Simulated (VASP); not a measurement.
# KNb3 (Pm-3m) in VASP: further runs, part 2 of 2

VASP 6.6.1. Earlier steps stand in the parts before.

### Step 4. Single point, PBE

This run uses another cell than the first one, of 20.86 Å³/atom.

The input, INCAR:

```
PREC = Accurate
ENCUT = 500
EDIFF = 1E-6
ISMEAR = 0
SIGMA = 0.1
LREAL = False
LASPH = True
NELM = 120
ALGO = Normal
ISIF = 2
LWAVE = False
LCHARG = False
GGA = PE
NBANDS = 32
GGA_COMPAT = False
```

The input, KPOINTS:

```
regular mesh
0
Gamma
  4 4 4
```

The input, POSCAR:

```
KNb3
1.0
    4.3697624990      0.0000000000      0.0000000000
    0.0000000000      4.3697624990      0.0000000000
    0.0000000000      0.0000000000      4.3697624990
K Nb
1 3
Direct
    0.0000000000      0.0000000000      0.0000000000
    0.0000000000      0.5000000000      0.5000000000
    0.5000000000      0.0000000000      0.5000000000
    0.5000000000      0.5000000000      0.0000000000
```

Potentials or basis: VASP PAW PBE potentials, release 64 (K_sv, Nb_sv).

Run with:

```sh
$ cat potpaw_PBE.64/K_sv/POTCAR potpaw_PBE.64/Nb_sv/POTCAR > POTCAR
$ mpirun -np 1 vasp_std > vasp.out
```

OUTCAR:

```text
PREC = Accurate
   ENCUT = 500
   EDIFF = 1E-6
   ISMEAR = 0
   LREAL = False
   LASPH = True
   NELM = 120
   ISIF = 2
   GGA = PE

 ion  position               nearest neighbor table
   1  0.000  0.000  0.000-   2 3.09   3 3.09   4 3.09   2 3.09   3 3.09   2 3.09   4 3.09   2 3.09
                             3 3.09   4 3.09   3 3.09   4 3.09
   2  0.000  0.500  0.500-   1 3.09   1 3.09   1 3.09   1 3.09
   3  0.500  0.000  0.500-   1 3.09   1 3.09   1 3.09   1 3.09
   4  0.500  0.500  0.000-   1 3.09   1 3.09   1 3.09   1 3.09

  LATTYP: Found a simple cubic cell.
 ALAT       =     4.3697624990

  Lattice vectors:

 A1 = (   4.3697624990,   0.0000000000,   0.0000000000)
 A2 = (   0.0000000000,   4.3697624990,   0.0000000000)
 A3 = (   0.0000000000,   0.0000000000,   4.3697624990)

Analysis of symmetry for initial positions (statically):
=====================================================================
 Subroutine PRICEL returns:
 Original cell was already a primitive cell.

 Routine SETGRP: Setting up the symmetry group for a
 simple cubic supercell.

 Subroutine GETGRP returns: Found 48 space group operations
 (whereof 48 operations were pure point group operations)
 out of a pool of 48 trial point group operations.

The static configuration has the point symmetry O_h .

Analysis of symmetry for dynamics (positions and initial velocities):
=====================================================================
 Subroutine PRICEL returns:
 Original cell was already a primitive cell.

 Routine SETGRP: Setting up the symmetry group for a
 simple cubic supercell.

 Subroutine GETGRP returns: Found 48 space group operations
 (whereof 48 operations were pure point group operations)
 out of a pool of 48 trial point group operations.

The dynamic configuration has the point symmetry O_h .

 Subroutine INISYM returns: Found 48 space group operations
 (whereof 48 operations are pure point group operations),
 and found     1 'primitive' translations

----------------------------------------------------------------------------------------

                                     Primitive cell

  volume of cell :      83.4398

  direct lattice vectors                    reciprocal lattice vectors
     4.369762499  0.000000000  0.000000000     0.228845389  0.000000000  0.000000000
     0.000000000  4.369762499  0.000000000     0.000000000  0.228845389  0.000000000
     0.000000000  0.000000000  4.369762499     0.000000000  0.000000000  0.228845389

  length of vectors
     4.369762499  4.369762499  4.369762499     0.228845389  0.228845389  0.228845389

  position of ions in fractional coordinates (direct lattice)
     0.000000000  0.000000000  0.000000000
     0.000000000  0.500000000  0.500000000
     0.500000000  0.000000000  0.500000000
     0.500000000  0.500000000  0.000000000

  ion indices of the primitive-cell ions
   primitive index   ion index
                 1           1
                 2           2
                 3           3
                 4           4

----------------------------------------------------------------------------------------

 KPOINTS: regular mesh

Automatic generation of k-mesh.
 Grid dimensions read from file:
 generate k-points for:    4    4    4

 Generating k-lattice:

  Cartesian coordinates                     Fractional coordinates (reciprocal lattice)
     0.057211347  0.000000000  0.000000000     0.250000000  0.000000000  0.000000000
     0.000000000  0.057211347  0.000000000     0.000000000  0.250000000  0.000000000
     0.000000000  0.000000000  0.057211347     0.000000000  0.000000000  0.250000000

  Length of vectors
     0.057211347  0.057211347  0.057211347

  Shift w.r.t. Gamma in fractional coordinates (k-lattice)
     0.000000000  0.000000000  0.000000000

 Subroutine IBZKPT returns following result:
 ===========================================

 Found     10 irreducible k-points:

 Following reciprocal coordinates:
            Coordinates               Weight
  0.000000  0.000000  0.000000      1.000000
  0.250000  0.000000  0.000000      6.000000
  0.500000  0.000000  0.000000      3.000000
  0.250000  0.250000  0.000000     12.000000
  0.500000  0.250000  0.000000     12.000000
  0.500000  0.500000  0.000000      3.000000
  0.250000  0.250000  0.250000      8.000000
  0.500000  0.250000  0.250000     12.000000
  0.500000  0.500000  0.250000      6.000000
  0.500000  0.500000  0.500000      1.000000
   k-points           NKPTS =     10   k-points in BZ     NKDIM =     10   number of bands    NBANDS=     32
   number of dos      NEDOS =    301   number of ions     NIONS =      4
   total plane-waves  NPLWV =  32768
   dimension x,y,z NGX =    32 NGY =   32 NGZ =   32
   dimension x,y,z NGXF=    64 NGYF=   64 NGZF=   64
   ions per type =               1   3
   NGX,Y,Z   is equivalent  to a cutoff of  12.17, 12.17, 12.17 a.u.
   NGXF,Y,Z  is equivalent  to a cutoff of  24.35, 24.35, 24.35 a.u.
 SYSTEM =  unknown system
   PREC   = accura    normal or accurate (medium, high low for compatibility)
   ISTART =      0    job   : 0-new  1-cont  2-samecut
   ICHARG =      2    charge: 1-file 2-atom 10-const
   ISPIN  =      1    spin polarized calculation?
   LNONCOLLINEAR =      F non collinear calculations
   LSORBIT =      F    spin-orbit coupling
   LASPH  =      T    aspherical Exc in radial PAW
   ENCUT  =  500.0 eV  36.75 Ry    6.06 a.u.   7.97  7.97  7.97*2*pi/ulx,y,z
   NELM   =    120;   NELMIN=  2; NELMDL= -5     # of ELM steps
   EDIFF  = 0.1E-05   stopping-criterion for ELM
   LREAL  =      F    real-space projection
   EDIFFG = 0.1E-04   stopping-criterion for IOM
   NSW    =      0    number of steps for IOM
   IBRION =     -1    ionic relax: 0-MD 1-quasi-New 2-CG
   NFREE  =      0    steps in history (QN), initial steepest desc. (CG)
   ISIF   =      2    stress and relaxation
   ISYM   =      2    0-nonsym 1-usesym 2-fastsym
   POTIM  = 0.5000    time-step for ionic-motion
   TEBEG  =    0.0;   TEEND  =   0.0 temperature during run
   PSTRESS=    0.0 pullay stress
   NELECT =      48.0000    total number of electrons
   NUPDOWN=      -1.0000    fix difference up-down
   EMIN   =  10.00;   EMAX   =-10.00  energy-range for DOS
   EFERMI =   0.00;   METHOD = LEGACY
   ISMEAR =     0;   SIGMA  =   0.10  broadening in eV -4-tet -1-fermi 0-gaus
   EFERMI_NEDOS =   21; number of points for ismear=-14 and -15
   IALGO  =     38    algorithm
   IMIX   =      4    mixing-type and parameters
     AMIX     =   0.40;   BMIX     =  1.00
     AMIX_MAG =   1.60;   BMIX_MAG =  1.00
  volume/ion in A,a.u.               =      20.86       140.77
  Fermi-wavevector in a.u.,A,eV,Ry     =   1.361541  2.572940 25.222399  1.853794
  Thomas-Fermi vector in A             =   2.488108
   LORBIT       =      0    0 simple, 1 ext, 2 COOP (PROOUT), +10 PAW based schemes
   GGA     = PE    functional components
   LHFCALC =     F    Hartree Fock is set to
   AEXX    =    0.0000 exact exchange contribution
   IVDW    =     0    specifies the selected vdW correction
   LEPSILON=     F    determine dielectric tensor
   LRPA    =     F    only Hartree local field effects (RPA)
 non-spin polarized calculation
 Gauss-broadening in eV      SIGMA  =   0.10
  energy-cutoff  :      500.00
  volume of cell :       83.44
 maximum number of plane-waves:      2176
 NGX is ok and might be reduce to    32

 number of electron      47.9999999 magnetization

 Free energy of the ion-electron system (eV)
  ---------------------------------------------------
  ext. energy  EPLUGINS =         0.00000000
  ---------------------------------------------------
  free energy    TOTEN  =       -25.63070616 eV

  energy without entropy =      -25.60620995  energy(sigma->0) =      -25.61845805

 E-fermi :   8.0620     XC(G=0): -11.2899

 val. band max:        8.0239818509   @ k =   0.2500   0.2500   0.2500
 cond. band min:       8.0655487340   @ k =   0.5000   0.2500   0.2500
 fundamental gap:      0.0415668832
 Fermi energy:         8.0619898938

 k-point     1 :       0.0000    0.0000    0.0000
  band No.  band energies     occupation
      1     -46.8981      2.00000
      2     -46.7733      2.00000
      3     -46.7733      2.00000
      4     -23.1685      2.00000
      5     -23.1685      2.00000
      6     -23.1685      2.00000
[... 339 lines left out ...]
     31      10.4805      0.00000
     32      10.4805      0.00000

------------------------ aborting loop because EDIFF is reached ----------------------------------------

  FORCE on cell =-STRESS in cart. coord.  units (eV):
  Direction    XX          YY          ZZ          XY          YZ          ZX
  --------------------------------------------------------------------------------------
  -------------------------------------------------------------------------------------
  Total        0.0530274      0.0530274      0.0530274     -0.0000000     -0.0000000     -0.0000000
  in kB        1.0182099      1.0182099      1.0182099     -0.0000000     -0.0000000     -0.0000000
  external PRESSURE =       1.0182099 kB  Pullay stress =       0.0000000 kB

 VOLUME and BASIS-vectors are now :
 -----------------------------------------------------------------------------
  energy-cutoff  :      500.00
  volume of cell :       83.44
      direct lattice vectors                 reciprocal lattice vectors
     4.369762499  0.000000000  0.000000000     0.228845389  0.000000000  0.000000000
     0.000000000  4.369762499  0.000000000     0.000000000  0.228845389  0.000000000
     0.000000000  0.000000000  4.369762499     0.000000000  0.000000000  0.228845389

 POSITION                                       TOTAL-FORCE (eV/Angst)
 -----------------------------------------------------------------------------------
      0.00000      0.00000      0.00000         0.000000      0.000000      0.000000
      0.00000      2.18488      2.18488         0.000000      0.000000      0.000000
      2.18488      0.00000      2.18488         0.000000      0.000000      0.000000
      2.18488      2.18488      0.00000         0.000000      0.000000      0.000000
 -----------------------------------------------------------------------------------
    total drift:                                0.000000     -0.000000     -0.000000

  FREE ENERGIE OF THE ION-ELECTRON SYSTEM (eV)
  ---------------------------------------------------
  free  energy   TOTEN  =       -25.6307061557 eV

  energy  without entropy=      -25.6062099532  energy(sigma->0) =      -25.61845805
```

Run time: 24 s. Hardware: 1 thread of Intel Xeon 8481C, shared host; peak memory 0.17 GiB.

What came out:

```
Free energy            : -25.6307 eV
Pressure               : 0.1 GPa
Band gap on the k mesh : zero (bands 24 and 25 overlap by 1.28 eV)
```

### Step 5. Summary

| spin | cell | gap on the mesh (eV) | pressure (GPa) |
| --- | --- | --- | --- |
| off | a = 4.260 Å, 4 atoms | none | 8.1 |
| collinear | a = 4.370 Å, 4 atoms | none | 0.1 |
| off | a = 4.370 Å, 4 atoms | none | 0.1 |

Alike in all rows: task single point; level PBE; potentials or basis VASP PAW PBE potentials, release 64 (K_sv, Nb_sv); k mesh 4 × 4 × 4; cutoff (eV) 500; smearing gaussian 0.1 eV.

Caveats: some runs use coarse meshes.

Absolute energies hang on the potentials; compare differences alone.

The gap in the log of VASP goes by the Fermi energy; the results here count the filled bands.